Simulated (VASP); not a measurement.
Input of a VASP 6.6.1 run:

Contents of INCAR:

```
SYSTEM = Se
PREC = Accurate ; ENCUT = 520
EDIFF = 1E-6 ; ISMEAR = -1
SIGMA = 0.03 ; LREAL = .FALSE.
LASPH = .TRUE. ; NELM = 80
ALGO = Normal ; ISIF = 2
LWAVE = .FALSE. ; LCHARG = .FALSE.
NBANDS = 16
```

KPOINTS

```
Automatic mesh
0
G
  8 8 6
  0 0 0
```

POSCAR

```
Se
1.0
    4.4124811141      0.0000000000      0.0000000000
   -2.2062405570      3.8213207385      0.0000000000
    0.0000000000      0.0000000000      5.0145818112
Se
3
Direct
    0.2170000000      0.0000000000      0.1666666667
    0.0000000000      0.2170000000      0.8333333333
    0.7830000000      0.7830000000      0.5000000000
```

Potentials or basis: VASP PAW LDA potentials, release 64 (Se).

The run is started by

```bash
$ cat potpaw_LDA.64/Se/POTCAR > POTCAR
$ mpirun -np 1 vasp_std > vasp.out
```

Task: Predict the band gap on the k mesh.

Result: 0.98 eV (least direct gap 1.03 eV).

Task: What does it give for the pressure?

Result: -0.7 GPa.

Task: What does it give for the largest force?

Result: 0.520 eV/Å.

Forces in eV/Å, atoms in the order of the input:
```
Se   0.520  0.000  0.000
Se  -0.260  0.450  0.000
Se  -0.260 -0.450  0.000
```

A k mesh can miss the band edges.

Run time: the LDA single point behind this (3 atoms in its input) took 66 s of wall time on one MPI rank of Intel Xeon 6975P-C (Granite Rapids). The host was shared, so the time is rough.
